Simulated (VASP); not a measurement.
Crystal: Cr3GeSe.

```
Cr Ge Se
1.0
     5.89831    0.00000    0.00000
     0.00000    5.89831    0.00000
     0.00000    0.00000    4.40261
Cr Ge Se
6 2 2
Direct
  0.20410 0.70410 0.06550
  0.70410 0.79590 0.93450
  0.79590 0.29590 0.06550
  0.29590 0.20410 0.93450
  0.00000 0.00000 0.50000
  0.50000 0.50000 0.50000
  0.00000 0.50000 0.54800
  0.50000 0.00000 0.45200
  0.00000 0.00000 0.00000
  0.50000 0.50000 0.00000
```

Base run:

- Program: VASP 6.6.1
- Functional: PBE
- Potentials or basis: VASP PAW PBE potentials, release 64 (Cr_pv, Ge_d, Se)
- Cutoff: 520 eV
- k mesh: 3 × 3 × 4
- Occupations: methfessel-paxton, width 0.0201 eV
- Spin: no spin polarisation

Its results: band gap on the k mesh zero (bands 56 and 57 overlap by 0.32 eV); pressure 6.9 GPa; largest force 2.091 eV/Å.

Q: After a change of settings the same cell gave: band gap on the k mesh zero (bands 56 and 57 overlap by 0.28 eV); pressure 1.2 GPa; largest force 1.980 eV/Å. Which change was it?
A. functional from PBE to PBEsol; hubbard terms from none to Cr d U = 1.0 eV
B. further incar settings from ALGO = Normal; EDIFF = 1e-06; NBANDS = 67 to ALGO = Normal; EDIFF = 1e-07; NBANDS = 67
C. occupations from methfessel-paxton, width 0.0201 eV to gaussian, width 0.005 eV; further incar settings from ALGO = Normal; EDIFF = 1e-06; NBANDS = 67 to ALGO = Normal; EDIFF = 1e-06; NBANDS = 67; ISYM = 0

A: A.

Caveats: the run has no spin polarisation; the stress differs along the axes, from 3 to 9 GPa (at least some runs); forces of over 1 eV/Å act on the atoms, so gaps and moduli don't describe the material at rest (at least some runs); the stress differs along the axes, from -3 to 3 GPa (at least some runs); the PAW data sets were made with another functional, which shifts forces and pressure a little (at least some runs); U without spin polarisation on a metal has little footing (at least some runs).

Wall time of the runs with 10 atoms in the input: PBEsol+U single point, 2.6 min; PBE single point (3 runs), 2.5 to 5.3 min each. They ran on one MPI rank of Intel Xeon Platinum 8259CL (Skylake/Cascade Lake). Launch command: `mpirun -np 1 vasp_std > vasp.out`. The times give a sense of scale, and aren't a controlled comparison. The hosts were shared with other jobs.
